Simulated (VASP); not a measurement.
# MoS2 in VASP: relaxation of the atoms with PBE+D3(BJ)

Aim: the relaxation of the atoms of MoS2 with PBE+D3(BJ).

Program: VASP 6.6.1. These are calculated values, not measurements. Logs are shortened: lines on timing, memory, paths and dates and some standing lists are left out, and cuts for length are marked.

## Step 1: The cell of the first run

The cell holds a slab with vacuum, 3 atoms: a = 3.154 Å, b = 3.154 Å, c = 21.135 Å, α = 90.00°, β = 90.00°, γ = 120.00°.

## Step 2: Relaxation of the atoms, PBE+D3(BJ)

File INCAR:

```
SYSTEM = MoS2
PREC     = Accurate       ! precision mode
ENCUT    = 450            ! plane-wave cutoff, eV
EDIFF    = 1E-7           ! SCF threshold, eV
ISMEAR   = 0              ! smearing method
SIGMA    = 0.05           ! smearing width, eV
LREAL    = .FALSE.        ! projectors in reciprocal space
LASPH    = .TRUE.         ! aspherical terms in the spheres
NELM     = 120            ! most SCF steps
ALGO     = Normal         ! electronic algorithm
ISIF     = 2              ! what is computed and relaxed
LWAVE    = .FALSE.        ! write WAVECAR
LCHARG   = .FALSE.        ! write CHGCAR
LDIPOL   = .TRUE.       
IDIPOL   = 3            
DIPOL    = 0.5 0.5 0.500
GGA      = PE             ! functional
IVDW     = 12             ! dispersion correction
IBRION   = 2              ! ionic algorithm
NSW      = 60             ! ionic steps
EDIFFG   = -0.04          ! ionic threshold
GGA_COMPAT= .FALSE.      
NELMIN   = 4            
NELMDL   = -8
```

File KPOINTS:

```
Automatic mesh
0
G
  9 9 1
  0 0 0
```

File POSCAR:

```
MoS2
1.0
    3.1536628154      0.0000000000      0.0000000000
   -1.5768314077      2.7311521131      0.0000000000
    0.0000000000      0.0000000000     21.1346344205
Mo S
1 2
Direct
    0.0000000000      0.0000000000      0.5000000036
    0.3333333333      0.6666666667      0.5741587093
    0.3333333333      0.6666666667      0.4258412907
```

Potentials or basis: VASP PAW PBE potentials, release 64 (Mo_sv, S).

On the command line:

```
> cat potpaw_PBE.64/Mo_sv/POTCAR potpaw_PBE.64/S/POTCAR > POTCAR
> mpirun -np 1 vasp_std > vasp.out
```

OUTCAR:

```text
SYSTEM = MoS2
   PREC = Accurate
   ENCUT = 450
   EDIFF = 1E-7
   ISMEAR = 0
   LREAL = .FALSE.
   LASPH = .TRUE.
   NELM = 120
   ISIF = 2
   GGA = PE
   IVDW = 12
   IBRION = 2
   NSW = 60
   EDIFFG = -0.04
   NELMIN = 4
   NELMDL = -8
 IVDW          = 12

 ion  position               nearest neighbor table
   1  0.000  0.000  0.500-   2 2.40   2 2.40   2 2.40   3 2.40   3 2.40   3 2.40
   2  0.333  0.667  0.574-   1 2.40   1 2.40   1 2.40
   3  0.333  0.667  0.426-   1 2.40   1 2.40   1 2.40

  LATTYP: Found a hexagonal cell.
 ALAT       =     3.1536628154
 C/A-ratio  =     6.7016151243

  Lattice vectors:

 A1 = (   3.1536628154,   0.0000000000,   0.0000000000)
 A2 = (  -1.5768314077,   2.7311521131,   0.0000000000)
 A3 = (   0.0000000000,   0.0000000000,  21.1346344205)

Analysis of symmetry for initial positions (statically):
=====================================================================
 Subroutine PRICEL returns:
 Original cell was already a primitive cell.

 Routine SETGRP: Setting up the symmetry group for a
 hexagonal supercell.

 Subroutine GETGRP returns: Found 12 space group operations
 (whereof 12 operations were pure point group operations)
 out of a pool of 24 trial point group operations.

The static configuration has the point symmetry D_3h.

Analysis of symmetry for dynamics (positions and initial velocities):
=====================================================================
 Subroutine PRICEL returns:
 Original cell was already a primitive cell.

 Routine SETGRP: Setting up the symmetry group for a
 hexagonal supercell.

 Subroutine GETGRP returns: Found 12 space group operations
 (whereof 12 operations were pure point group operations)
 out of a pool of 24 trial point group operations.

The dynamic configuration has the point symmetry D_3h.

 Subroutine INISYM returns: Found 12 space group operations
 (whereof 12 operations are pure point group operations),
 and found     1 'primitive' translations

----------------------------------------------------------------------------------------

                                     Primitive cell

  volume of cell :     182.0354

  direct lattice vectors                    reciprocal lattice vectors
     3.153662815  0.000000000  0.000000000     0.317091604  0.183072923  0.000000000
    -1.576831408  2.731152113  0.000000000     0.000000000  0.366145846  0.000000000
     0.000000000  0.000000000 21.134634420     0.000000000  0.000000000  0.047315699

  length of vectors
     3.153662815  3.153662815 21.134634420     0.366145846  0.366145846  0.047315699

  position of ions in fractional coordinates (direct lattice)
     0.000000000  0.000000000  0.500000004
     0.333333333  0.666666667  0.574158709
     0.333333333  0.666666667  0.425841291

  ion indices of the primitive-cell ions
   primitive index   ion index
                 1           1
                 2           2
                 3           3

----------------------------------------------------------------------------------------

 KPOINTS: Automatic mesh

Automatic generation of k-mesh.
 Grid dimensions read from file:
 generate k-points for:    9    9    1

 Generating k-lattice:

  Cartesian coordinates                     Fractional coordinates (reciprocal lattice)
     0.035232400  0.020341436  0.000000000     0.111111111  0.000000000  0.000000000
     0.000000000  0.040682872  0.000000000     0.000000000  0.111111111  0.000000000
     0.000000000  0.000000000  0.047315699     0.000000000  0.000000000  1.000000000

  Length of vectors
     0.040682872  0.040682872  0.047315699

  Shift w.r.t. Gamma in fractional coordinates (k-lattice)
     0.000000000  0.000000000  0.000000000

 Subroutine IBZKPT returns following result:
 ===========================================

 Found     12 irreducible k-points:

 Following reciprocal coordinates:
            Coordinates               Weight
  0.000000  0.000000  0.000000      1.000000
  0.111111  0.000000  0.000000      6.000000
  0.222222 -0.000000  0.000000      6.000000
  0.333333  0.000000  0.000000      6.000000
  0.444444 -0.000000  0.000000      6.000000
  0.111111  0.111111  0.000000      6.000000
  0.222222  0.111111  0.000000     12.000000
  0.333333  0.111111  0.000000     12.000000
  0.444444  0.111111  0.000000      6.000000
  0.222222  0.222222  0.000000      6.000000
  0.333333  0.222222  0.000000     12.000000
  0.333333  0.333333  0.000000      2.000000
   k-points           NKPTS =     12   k-points in BZ     NKDIM =     12   number of bands    NBANDS=     17
   number of dos      NEDOS =    301   number of ions     NIONS =      3
   total plane-waves  NPLWV =  86400
   dimension x,y,z NGX =    24 NGY =   24 NGZ =  150
   dimension x,y,z NGXF=    48 NGYF=   48 NGZF=  300
   ions per type =               1   2
   NGX,Y,Z   is equivalent  to a cutoff of  12.65, 12.65, 11.80 a.u.
   NGXF,Y,Z  is equivalent  to a cutoff of  25.30, 25.30, 23.60 a.u.
 SYSTEM =  MoS2
   PREC   = accura    normal or accurate (medium, high low for compatibility)
   ISTART =      0    job   : 0-new  1-cont  2-samecut
   ICHARG =      2    charge: 1-file 2-atom 10-const
   ISPIN  =      1    spin polarized calculation?
   LNONCOLLINEAR =      F non collinear calculations
   LSORBIT =      F    spin-orbit coupling
   LASPH  =      T    aspherical Exc in radial PAW
   ENCUT  =  450.0 eV  33.07 Ry    5.75 a.u.   5.45  5.45 36.56*2*pi/ulx,y,z
   NELM   =    120;   NELMIN=  4; NELMDL= -8     # of ELM steps
   EDIFF  = 0.1E-06   stopping-criterion for ELM
   LREAL  =      F    real-space projection
   EDIFFG = -.4E-01   stopping-criterion for IOM
   NSW    =     60    number of steps for IOM
   IBRION =      2    ionic relax: 0-MD 1-quasi-New 2-CG
   NFREE  =      1    steps in history (QN), initial steepest desc. (CG)
   ISIF   =      2    stress and relaxation
   ISYM   =      2    0-nonsym 1-usesym 2-fastsym
   POTIM  = 0.5000    time-step for ionic-motion
   TEBEG  =    0.0;   TEEND  =   0.0 temperature during run
   PSTRESS=    0.0 pullay stress
   NELECT =      26.0000    total number of electrons
   NUPDOWN=      -1.0000    fix difference up-down
   EMIN   =  10.00;   EMAX   =-10.00  energy-range for DOS
   EFERMI =   0.00;   METHOD = LEGACY
   ISMEAR =     0;   SIGMA  =   0.05  broadening in eV -4-tet -1-fermi 0-gaus
   EFERMI_NEDOS =   21; number of points for ismear=-14 and -15
   IALGO  =     38    algorithm
   IMIX   =      4    mixing-type and parameters
     AMIX     =   0.40;   BMIX     =  1.00
     AMIX_MAG =   1.60;   BMIX_MAG =  1.00
  volume/ion in A,a.u.               =      60.68       409.48
  Fermi-wavevector in a.u.,A,eV,Ry     =   0.855751  1.617135  9.963675  0.732309
  Thomas-Fermi vector in A             =   1.972548
   LORBIT       =      0    0 simple, 1 ext, 2 COOP (PROOUT), +10 PAW based schemes
   GGA     = PE    functional components
   LHFCALC =     F    Hartree Fock is set to
   AEXX    =    0.0000 exact exchange contribution
   IVDW    =    12    specifies the selected vdW correction
   LEPSILON=     F    determine dielectric tensor
   LRPA    =     F    only Hartree local field effects (RPA)
 conjugate gradient relaxation of ions
 non-spin polarized calculation
 Gauss-broadening in eV      SIGMA  =   0.05
  energy-cutoff  :      450.00
  volume of cell :      182.04
 maximum number of plane-waves:      4033
 NGX is ok and might be reduce to    24
   NGX = 11   NGY = 11   NGZ = 73

 dipolmoment           0.000000      0.000000      0.000000 electrons x Angstroem

 number of electron      26.0000002 magnetization

 dipolmoment           0.000000      0.000000     -0.000001 electrons x Angstroem

 Free energy of the ion-electron system (eV)
  ---------------------------------------------------
  ext. energy  EPLUGINS =         0.00000000
  ---------------------------------------------------
  free energy    TOTEN  =       -21.84263150 eV

  energy without entropy =      -21.84263150  energy(sigma->0) =      -21.84263150

 E-fermi :  -1.7726     XC(G=0):  -3.6514

 val. band max:       -2.1500831995   @ k =   0.3333   0.3333   0.0000
 cond. band min:      -0.3681315725   @ k =   0.3333   0.3333   0.0000
 fundamental gap:      1.7819516270
 Fermi energy:        -1.7726115810

 k-point     1 :       0.0000    0.0000    0.0000
  band No.  band energies     occupation
      1     -62.9836      2.00000
      2     -37.1446      2.00000
      3     -36.9059      2.00000
      4     -36.9059      2.00000
      5     -16.3134      2.00000
      6     -15.0105      2.00000
[... 9 lines left out ...]
     16       0.9237      0.00000
     17       0.9237      0.00000

 k-point     2 :       0.1111    0.0000    0.0000
  band No.  band energies     occupation
      1     -62.9787      2.00000
      2     -37.1350      2.00000
      3     -36.9547      2.00000
      4     -36.9169      2.00000
      5     -16.1261      2.00000
      6     -14.9322      2.00000
[... 9 lines left out ...]
     16       0.7224      0.00000
     17       0.9966      0.00000

 k-point     3 :       0.2222   -0.0000    0.0000
  band No.  band energies     occupation
      1     -62.9662      2.00000
      2     -37.1106      2.00000
      3     -37.0767      2.00000
      4     -36.9449      2.00000
      5     -15.6162      2.00000
      6     -14.7199      2.00000
[... 152 lines left out ...]
 k-point    11 :       0.3333    0.2222    0.0000
  band No.  band energies     occupation
      1     -62.9385      2.00000
      2     -37.2518      2.00000
      3     -37.0959      2.00000
      4     -37.0566      2.00000
      5     -14.2149      2.00000
      6     -14.1219      2.00000
[... 9 lines left out ...]
     16       1.0672      0.00000
     17       2.5942      0.00000

 k-point    12 :       0.3333    0.3333    0.0000
  band No.  band energies     occupation
      1     -62.9360      2.00000
      2     -37.2114      2.00000
      3     -37.1659      2.00000
      4     -37.0517      2.00000
      5     -14.0704      2.00000
      6     -14.0468      2.00000
[... 9 lines left out ...]
     16       1.4747      0.00000
     17       2.8730      0.00000

------------------------ aborting loop because EDIFF is reached ----------------------------------------

 vacuum level on the upper side and lower side of the slab       (xc-potential included)        -0.088        -0.088

 Edisp (eV)   -0.95848

 E8    (eV) :    -0.4146

  FORCE on cell =-STRESS in cart. coord.  units (eV):
  Direction    XX          YY          ZZ          XY          YZ          ZX
  --------------------------------------------------------------------------------------
  -------------------------------------------------------------------------------------
  Total      -0.04516    -0.04516    -0.07106     0.00000    -0.00000    -0.00000
  in kB      -0.39750    -0.39750    -0.62547     0.00000    -0.00000    -0.00000
  external pressure =       -0.47 kB  Pullay stress =        0.00 kB

 VOLUME and BASIS-vectors are now :
 -----------------------------------------------------------------------------
  energy-cutoff  :      450.00
  volume of cell :      182.04
      direct lattice vectors                 reciprocal lattice vectors
     3.153662815  0.000000000  0.000000000     0.317091604  0.183072923  0.000000000
    -1.576831408  2.731152113  0.000000000     0.000000000  0.366145846  0.000000000
     0.000000000  0.000000000 21.134634420     0.000000000  0.000000000  0.047315699

 POSITION                                       TOTAL-FORCE (eV/Angst)
 -----------------------------------------------------------------------------------
      0.00000      0.00000     10.56732        -0.000000      0.000000      0.000000
     -0.00000      1.82077     12.13463        -0.000000      0.000000     -0.006842
     -0.00000      1.82077      9.00000         0.000000     -0.000000      0.006842
 -----------------------------------------------------------------------------------
    total drift:                                0.000000     -0.000000     -0.000255

  FREE ENERGIE OF THE ION-ELECTRON SYSTEM (eV)
  ---------------------------------------------------
  free  energy   TOTEN  =       -22.8011133106 eV

  energy  without entropy=      -22.8011133106  energy(sigma->0) =      -22.80111331

 reached required accuracy - stopping structural energy minimisation

 vacuum level on the upper side and lower side of the slab         3.676         3.676
```

It took 78 s on 1 thread of Oxide Virtual Turin-like, shared host; peak memory 0.23 GiB.

Results:

```yaml
Free_energy: -22.8011 eV
Largest_force_after_relaxing: 0.007 eV/Å
Band_gap_on_the_k_mesh: 1.78 eV
Dispersion_energy_per_atom: -0.319 eV
```

Forces on the atoms (eV/Å):
```
Mo   0.000  0.000  0.000
S    0.000  0.000 -0.007
S    0.000  0.000  0.007
```

Final structure:
```xyz
3
Lattice="3.1537 0.0000 0.0000 -1.5768 2.7312 0.0000 0.0000 0.0000 21.1346" Properties=species:S:1:pos:R:3 pbc="T T T"
Mo    0.0000    0.0000   10.5673
S     0.0000    1.8208   12.1346
S     0.0000    1.8208    9.0000
```

Levels at points of the mesh, in eV from the valence-band top:
```tsv
k point	band 11	band 12	band 13	band 14	band 15	band 16
(0.00, 0.00, 0.00)	-1.45	-1.45	-0.09	2.84	2.84	3.07
```

Caveat: the relaxation stopped at its first step, so nothing moved.
